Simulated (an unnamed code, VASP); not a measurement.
**SiNi in VASP and in the unnamed code**

INCAR

```
PREC = Accurate
ENCUT = 600
EDIFF = 1E-6
ISMEAR = -1
SIGMA = 0.08
LREAL = False
LASPH = True
NELM = 100
ALGO = Normal
ISIF = 3
LWAVE = False
LCHARG = False
GGA = PE
IBRION = 2
NSW = 60
EDIFFG = -0.005
```

The input KPOINTS:

```
Automatic mesh
0
Gamma
  15 15 15
```

POSCAR

```
SiNi
1.0
    0.0000000000      2.3024851496      2.3024851496
    2.3024851496      0.0000000000      2.3024851496
    2.3024851496      2.3024851496      0.0000000000
Ni Si
1 1
Direct
    0.0000000000      0.0000000000      0.0000000000
    0.5000000000      0.5000000000      0.5000000000
```

Input for the unnamed code:

```yaml
crystal:
  lattice:
    - [0.0, 2.3024851496, 2.3024851496]
    - [2.3024851496, 0.0, 2.3024851496]
    - [2.3024851496, 2.3024851496, 0.0]
  atoms:
    - { symbol: Ni, position: [0.0, 0.0, 0.0] }
    - { symbol: Si, position: [0.5, 0.5, 0.5] }
kpoints:
  mp_grid: { grid: [15, 15, 15] }
scf:
  occupations: { method: fermi_dirac, width: 0.08 }
hamiltonian:
  xc: pbe
  pseudopotentials: { kind: paw }
output:
  forces: true
  stress: true
  write_density: true
  write_potential: true
  elf: true
  volumetric_format: npy
relax:
  f_tol: 0.005
  max_steps: 40
  cell: {}
```

Alike in both runs: task relaxation of cell and atoms; functional PBE; k mesh 15 × 15 × 15; occupations fermi-dirac, width 0.08 eV; no spin polarisation.

|  | VASP | unnamed code |
| --- | --- | --- |
| version | VASP 6.6.1 | unnamed code |
| potentials or method | VASP PAW PBE potentials, release 64 (Ni, Si) | PAW with the unnamed code's default frozen-core files, scalar-relativistic |
| plane-wave cutoff (eV) | 600 | 420 |
| valence electrons in the cell | 14 | 22 |

VASP gave:

- relaxed volume (Å³/atom): 13.30
- relaxed length of the cell vector where the two differ most in proportion (Å): 3.351

**Question.** What did the unnamed code give for the same quantities?

**Answer.** Relaxed volume (Å³/atom): 13.31; relaxed length of the cell vector where the two differ most in proportion (Å): 3.352.

VASP's potentials hold 14 valence electrons a cell and the unnamed code's 22, so a difference there can come from the potentials and not from the codes.

Cost of the runs:

- unnamed code: 12 s of wall time on 1 thread of an Arm Neoverse V2, started by `dft run input.yaml --threads 1 --pin off --max-ram 3584MiB --backend cpu --events-out ev --progress --plain --runs-dir out`.

Each run was timed once on a shared host, so it is rough. The unnamed code's time covers its whole relaxation, of 5 steps. The unnamed code was a development build. These times show the scale of the cost.
